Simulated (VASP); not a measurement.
# Al4Ni3 in VASP: single point with PBE

Aim: the single point of Al4Ni3 with PBE.

All numbers are computed with VASP 6.6.1; they aren't measurements. Logs are shortened: lines on timing, memory, paths and dates and some standing lists are left out, and cuts for length are marked.

## (1) The cell of the first run

The cell holds a slab with vacuum, 14 atoms: a = 3.994 Å, b = 4.881 Å, c = 30.951 Å, α = 90.00°, β = 90.00°, γ = 90.00°.

## (2) Single point, PBE

Input file INCAR:

```
SYSTEM = Al4Ni3
PREC = Accurate
ENCUT = 520
EDIFF = 1E-6
ISMEAR = 0
SIGMA = 0.1
LREAL = .False.
LASPH = .True.
NELM = 120
ALGO = Normal
ISIF = 2
LWAVE = .False.
LCHARG = .False.
LDIPOL = .True.
IDIPOL = 3
DIPOL = 0.5 0.5 0.454
GGA = PE
NBANDS = 55
GGA_COMPAT = .False.
NELMDL = -8
```

Input file KPOINTS:

```
Automatic mesh
0
Gamma
  7 5 1
  0 0 0
```

Input file POSCAR:

```
Al4Ni3
1.0
    3.9941957300      0.0000000000      0.0000000000
    0.0000000000      4.8808620000      0.0000000000
    0.0000000000      0.0000000000     30.9511748261
Al Ni
8 6
Direct
    0.5000000000      0.3519170000      0.3230895130
    0.0000000000      0.6480830000      0.3603425359
    0.5000000000      0.0000000000      0.3975955673
    0.0000000000      0.3519170000      0.4348485987
    0.5000000000      0.6462035500      0.4743477034
    0.0000000000     -0.0043635602      0.5100230695
    0.5000000000      0.3528536889      0.5505329437
    0.0000000000      0.6515304157      0.5864250532
    0.5000000000      0.8534280000      0.3230895130
    0.0000000000      0.1465720000      0.3603425359
    0.0000000000      0.8534280000      0.4348485987
    0.5000000000      0.1482190988      0.4731137046
    0.5000000000      0.8560700970      0.5502171853
    0.0000000000      0.1504252261      0.5815639014
```

Potentials or basis: VASP PAW PBE potentials, release 64 (Al, Ni).

On the command line:

```sh
$ cat potpaw_PBE.64/Al/POTCAR potpaw_PBE.64/Ni/POTCAR > POTCAR
$ mpirun -np 1 vasp_std > vasp.out
```

OUTCAR:

```text
SYSTEM = Al4Ni3
   PREC = Accurate
   ENCUT = 520
   EDIFF = 1E-6
   ISMEAR = 0
   LREAL = .False.
   LASPH = .True.
   NELM = 120
   ISIF = 2
   GGA = PE
   NELMDL = -8

 ion  position               nearest neighbor table
   1  0.500  0.352  0.323-   9 2.43   9 2.45  10 2.51  10 2.51   2 2.72   2 2.72   3 2.88
   2  0.000  0.648  0.360-  10 2.43  10 2.45   9 2.51   9 2.51  11 2.51   1 2.72   1 2.72   4 2.72
                             3 2.88   3 2.88
   3  0.500  0.000  0.398-   9 2.41  10 2.41  11 2.41  10 2.41  11 2.41  12 2.45   1 2.88   2 2.88
                             4 2.88   2 2.88   4 2.88   5 2.94
   4  0.000  0.352  0.435-  11 2.43  11 2.45  10 2.51  12 2.53  12 2.53   2 2.72   5 2.75   5 2.75
                             3 2.88   3 2.88   6 2.90
   5  0.500  0.646  0.474-  12 2.43  12 2.45  11 2.55  11 2.55  13 2.56   4 2.75   4 2.75   7 2.76
                             6 2.85   6 2.85   3 2.94
   6  0.000  0.996  0.510-  14 2.34  12 2.42  12 2.42  11 2.43  13 2.45  13 2.45   5 2.85   5 2.85
                             8 2.90   4 2.90   7 2.93   7 2.93
   7  0.500  0.353  0.551-  13 2.42  14 2.43  14 2.43  13 2.46  12 2.60   8 2.71   8 2.71   5 2.76
                             6 2.93   6 2.93
   8  0.000  0.652  0.586-  14 2.44  14 2.45  13 2.50  13 2.50   7 2.71   7 2.71   6 2.90
   9  0.500  0.853  0.323-   3 2.41   1 2.43   1 2.45   2 2.51   2 2.51  10 2.71  10 2.71
  10  0.000  0.147  0.360-   3 2.41   3 2.41   2 2.43   2 2.45   1 2.51   1 2.51   4 2.51   9 2.71
                             9 2.71  11 2.71
  11  0.000  0.853  0.435-   3 2.41   3 2.41   6 2.43   4 2.43   4 2.45   2 2.51   5 2.55   5 2.55
                            10 2.71  12 2.73  12 2.73
  12  0.500  0.148  0.473-   6 2.42   6 2.42   5 2.43   3 2.45   5 2.45   4 2.53   4 2.53   7 2.60
                            11 2.73  11 2.73  13 2.78
  13  0.500  0.856  0.550-   7 2.42   6 2.45   6 2.45   7 2.46   8 2.50   8 2.50   5 2.56  14 2.64
                            14 2.64  12 2.78
  14  0.000  0.150  0.582-   6 2.34   7 2.43   7 2.43   8 2.44   8 2.45  13 2.64  13 2.64

  LATTYP: Found a simple orthorhombic cell.
 ALAT       =     3.9941957300
 B/A-ratio  =     1.2219886881
 C/A-ratio  =     7.7490380838

  Lattice vectors:

 A1 = (   3.9941957300,   0.0000000000,   0.0000000000)
 A2 = (   0.0000000000,   4.8808620000,   0.0000000000)
 A3 = (   0.0000000000,   0.0000000000,  30.9511748261)

Analysis of symmetry for initial positions (statically):
=====================================================================
 Subroutine PRICEL returns:
 Original cell was already a primitive cell.

 Routine SETGRP: Setting up the symmetry group for a
 simple orthorhombic supercell.

 Subroutine GETGRP returns: Found  2 space group operations
 (whereof  2 operations were pure point group operations)
 out of a pool of  8 trial point group operations.

The static configuration has the point symmetry C_1h.

Analysis of symmetry for dynamics (positions and initial velocities):
=====================================================================
 Subroutine PRICEL returns:
 Original cell was already a primitive cell.

 Routine SETGRP: Setting up the symmetry group for a
 simple orthorhombic supercell.

 Subroutine GETGRP returns: Found  2 space group operations
 (whereof  2 operations were pure point group operations)
 out of a pool of  8 trial point group operations.

The dynamic configuration has the point symmetry C_1h.

 Subroutine INISYM returns: Found  2 space group operations
 (whereof  2 operations are pure point group operations),
 and found     1 'primitive' translations

----------------------------------------------------------------------------------------

                                     Primitive cell

  volume of cell :     603.3968

  direct lattice vectors                    reciprocal lattice vectors
     3.994195730  0.000000000  0.000000000     0.250363294  0.000000000  0.000000000
     0.000000000  4.880862000  0.000000000     0.000000000  0.204881843  0.000000000
     0.000000000  0.000000000 30.951174826     0.000000000  0.000000000  0.032308951

  length of vectors
     3.994195730  4.880862000 30.951174826     0.250363294  0.204881843  0.032308951

  position of ions in fractional coordinates (direct lattice)
     0.500000000  0.351917000  0.323089513
     0.000000000  0.648083000  0.360342536
     0.500000000  0.000000000  0.397595567
[... 49 lines left out ...]

 Subroutine IBZKPT returns following result:
 ===========================================

 Found     12 irreducible k-points:

 Following reciprocal coordinates:
            Coordinates               Weight
  0.000000  0.000000  0.000000      1.000000
  0.142857  0.000000  0.000000      2.000000
  0.285714  0.000000  0.000000      2.000000
  0.428571  0.000000  0.000000      2.000000
  0.000000  0.200000  0.000000      2.000000
  0.142857  0.200000  0.000000      4.000000
  0.285714  0.200000  0.000000      4.000000
  0.428571  0.200000  0.000000      4.000000
  0.000000  0.400000  0.000000      2.000000
  0.142857  0.400000  0.000000      4.000000
  0.285714  0.400000  0.000000      4.000000
  0.428571  0.400000  0.000000      4.000000
   k-points           NKPTS =     12   k-points in BZ     NKDIM =     12   number of bands    NBANDS=     55
   number of dos      NEDOS =    301   number of ions     NIONS =     14
   total plane-waves  NPLWV = 259200
   dimension x,y,z NGX =    30 NGY =   36 NGZ =  240
   dimension x,y,z NGXF=    60 NGYF=   72 NGZF=  480
   ions per type =               8   6
   NGX,Y,Z   is equivalent  to a cutoff of  12.49, 12.26, 12.89 a.u.
   NGXF,Y,Z  is equivalent  to a cutoff of  24.97, 24.52, 25.78 a.u.
 SYSTEM =  Al4Ni3
   PREC   = accura    normal or accurate (medium, high low for compatibility)
   ISTART =      0    job   : 0-new  1-cont  2-samecut
   ICHARG =      2    charge: 1-file 2-atom 10-const
   ISPIN  =      1    spin polarized calculation?
   LNONCOLLINEAR =      F non collinear calculations
   LSORBIT =      F    spin-orbit coupling
   LASPH  =      T    aspherical Exc in radial PAW
   ENCUT  =  520.0 eV  38.22 Ry    6.18 a.u.   7.43  9.08 57.55*2*pi/ulx,y,z
   NELM   =    120;   NELMIN=  2; NELMDL= -8     # of ELM steps
   EDIFF  = 0.1E-05   stopping-criterion for ELM
   LREAL  =      F    real-space projection
[... 7 lines left out ...]
   TEBEG  =    0.0;   TEEND  =   0.0 temperature during run
   PSTRESS=    0.0 pullay stress
   NELECT =      84.0000    total number of electrons
   NUPDOWN=      -1.0000    fix difference up-down
   EMIN   =  10.00;   EMAX   =-10.00  energy-range for DOS
   EFERMI =   0.00;   METHOD = LEGACY
   ISMEAR =     0;   SIGMA  =   0.10  broadening in eV -4-tet -1-fermi 0-gaus
   EFERMI_NEDOS =   21; number of points for ismear=-14 and -15
   IALGO  =     38    algorithm
   IMIX   =      4    mixing-type and parameters
     AMIX     =   0.40;   BMIX     =  1.00
     AMIX_MAG =   1.60;   BMIX_MAG =  1.00
  volume/ion in A,a.u.               =      43.10       290.85
  Fermi-wavevector in a.u.,A,eV,Ry     =   0.848464  1.603365  9.794721  0.719892
  Thomas-Fermi vector in A             =   1.964132
   LORBIT       =      0    0 simple, 1 ext, 2 COOP (PROOUT), +10 PAW based schemes
   GGA     = PE    functional components
   LHFCALC =     F    Hartree Fock is set to
   AEXX    =    0.0000 exact exchange contribution
   IVDW    =     0    specifies the selected vdW correction
   LEPSILON=     F    determine dielectric tensor
   LRPA    =     F    only Hartree local field effects (RPA)
 non-spin polarized calculation
 Gauss-broadening in eV      SIGMA  =   0.10
  energy-cutoff  :      520.00
  volume of cell :      603.40
 maximum number of plane-waves:     16323
 NGX is ok and might be reduce to    30
   NGX = 15   NGY = 19   NGZ =115

 dipolmoment           0.000000      0.000000      0.000132 electrons x Angstroem

 number of electron      83.9999992 magnetization

 dipolmoment           0.000000      0.000000     -0.001241 electrons x Angstroem

 Free energy of the ion-electron system (eV)
  ---------------------------------------------------
  ext. energy  EPLUGINS =         0.00000000
  ---------------------------------------------------
  free energy    TOTEN  =       -66.77942496 eV

  energy without entropy =      -66.76339268  energy(sigma->0) =      -66.77140882

 E-fermi :  -0.1859     XC(G=0):  -4.1842

 val. band max:       -0.2755282411   @ k =   0.4286   0.2000   0.0000
 cond. band min:      -0.1179825792   @ k =   0.4286   0.4000   0.0000
 fundamental gap:      0.1575456620
 Fermi energy:        -0.1858586468

 k-point     1 :       0.0000    0.0000    0.0000
  band No.  band energies     occupation
      1     -10.3036      2.00000
      2      -9.2561      2.00000
      3      -7.9011      2.00000
      4      -5.9139      2.00000
      5      -5.0952      2.00000
      6      -4.8998      2.00000
[... 673 lines left out ...]
     53       4.4058      0.00000
     54       4.8323      0.00000
 [bands above 54 left out]

------------------------ aborting loop because EDIFF is reached ----------------------------------------

 vacuum level on the upper side and lower side of the slab       (xc-potential included)        -0.021        -0.009

  FORCE on cell =-STRESS in cart. coord.  units (eV):
  Direction    XX          YY          ZZ          XY          YZ          ZX
  --------------------------------------------------------------------------------------
  -------------------------------------------------------------------------------------
  Total       -0.4950425      1.0060406     -1.7171239      0.0000000      0.0908789      0.0000000
  in kB       -1.3144681      2.6713026     -4.5594158      0.0000000      0.2413075      0.0000000
  external PRESSURE =      -1.0675271 kB  Pullay stress =       0.0000000 kB

 VOLUME and BASIS-vectors are now :
 -----------------------------------------------------------------------------
  energy-cutoff  :      520.00
  volume of cell :      603.40
      direct lattice vectors                 reciprocal lattice vectors
     3.994195730  0.000000000  0.000000000     0.250363294  0.000000000  0.000000000
     0.000000000  4.880862000  0.000000000     0.000000000  0.204881843  0.000000000
     0.000000000  0.000000000 30.951174826     0.000000000  0.000000000  0.032308951

 POSITION                                       TOTAL-FORCE (eV/Angst)
 -----------------------------------------------------------------------------------
      1.99710      1.71766     10.00000         0.000000     -0.008994      0.369116
      0.00000      3.16320     11.15302         0.000000      0.185702     -0.514576
      1.99710      0.00000     12.30605         0.000000     -0.038642     -0.064594
      0.00000      1.71766     13.45908         0.000000      0.165324      0.024535
      1.99710      3.15403     14.68162         0.000000     -0.033884      0.017370
      0.00000      4.85956     15.78581         0.000000      0.015569      0.050429
      1.99710      1.72223     17.03964         0.000000     -0.016345      0.029823
      0.00000      3.18003     18.15054         0.000000      0.024786     -0.511698
      1.99710      4.16546     10.00000         0.000000     -0.138393      0.668109
      0.00000      0.71540     11.15302         0.000000      0.021577     -0.570096
      0.00000      4.16546     13.45908         0.000000     -0.168201      0.121883
      1.99710      0.72344     14.64342         0.000000      0.013388      0.022852
      1.99710      4.17836     17.02987         0.000000     -0.048716      0.195860
      0.00000      0.73420     18.00009         0.000000      0.026829      0.160984
 -----------------------------------------------------------------------------------
    total drift:                                0.000000      0.000290     -0.001446

  FREE ENERGIE OF THE ION-ELECTRON SYSTEM (eV)
  ---------------------------------------------------
  free  energy   TOTEN  =       -66.7794249573 eV

  energy  without entropy=      -66.7633926802  energy(sigma->0) =      -66.77140882

 vacuum level on the upper side and lower side of the slab         3.932         3.946
```

Wall time 25 min (1 thread of Oxide Virtual Turin-like, shared host); peak memory 0.69 GiB.

What came out:

| Property | Result |
| --- | --- |
| Free energy | -66.7794 eV |
| Largest force | 0.682 eV/Å |
| Band gap on the k mesh | zero (bands 42 and 43 overlap by 1.67 eV) |

Forces on the atoms (eV/Å):
```
Al   0.000 -0.009  0.369
Al   0.000  0.186 -0.515
Al   0.000 -0.039 -0.065
Al   0.000  0.165  0.025
Al   0.000 -0.034  0.017
Al   0.000  0.016  0.050
Al   0.000 -0.016  0.030
Al   0.000  0.025 -0.512
Ni   0.000 -0.138  0.668
Ni   0.000  0.022 -0.570
Ni   0.000 -0.168  0.122
Ni   0.000  0.013  0.023
Ni   0.000 -0.049  0.196
Ni   0.000  0.027  0.161
```

Spin polarisation is off, so any magnetic state and its effect on volume and gap are missing.

The gap in the log of VASP goes by the Fermi energy; the results here count the filled bands.